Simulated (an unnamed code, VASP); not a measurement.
One calculation of AlGaN2, two programs

```
CELL_PARAMETERS angstrom
-3.10993 0.00000 0.00000
0.00000 5.37824 0.00110
1.55497 -2.69012 -5.12841
ATOMIC_POSITIONS crystal
Al 0.00120 0.33338 0.00239
Al 0.74889 0.41470 0.49777
Ga 0.49783 0.83137 0.99565
Ga 0.25016 0.91843 0.50032
N 0.81591 0.15603 0.63182
N 0.30798 0.63476 0.61596
N 0.56299 0.23491 0.12599
N 0.06105 0.72242 0.12210
```

Change from the starting cell: strained cell.

Alike in both runs: functional PBEsol; k mesh 8 × 6 × 8; occupations gaussian, width 0.02 eV; no spin polarisation.

The unnamed code relaxed the structure, and its values are those at the end. VASP's run is a single point on that final structure, the one shown.

|  | VASP | unnamed code |
| --- | --- | --- |
| version | VASP 6.6.1 | unnamed code |
| potentials or method | VASP PAW PBE potentials, release 64 (Al, Ga_d, N) | scalar-relativistic, plane waves, PAW |
| plane-wave cutoff (eV) | 600 | 420 |
| valence electrons in the cell | 52 | 52 |

```tsv
	VASP	unnamed code	unnamed code less VASP
gap on the k mesh at the Fermi level (eV)	3.02	3.01	-0.016
least direct gap on the mesh (eV)	3.02	3.01	-0.016
pressure (GPa)	3.5	3.7	+0.25
rms of the force components (eV/Å)	0.006	0.000	-0.0063
```

VASP's potentials were made for PBE, not for PBEsol, and the unnamed code warns of the same on its side. The unnamed code's warnings: stress scf threshold loose.

Time and hardware:

- unnamed code: 14 s of wall time on 8 threads of an Intel Xeon Platinum 8259CL (Skylake/Cascade Lake), started by `dft run input.yaml --threads 8 --pin off --max-ram 20480MiB --backend cpu --events-out ev --progress --plain --runs-dir out`.

Each run was timed once on a shared host, so it is rough. The unnamed code's time covers its whole relaxation, of 4 steps. The unnamed code was a development build.
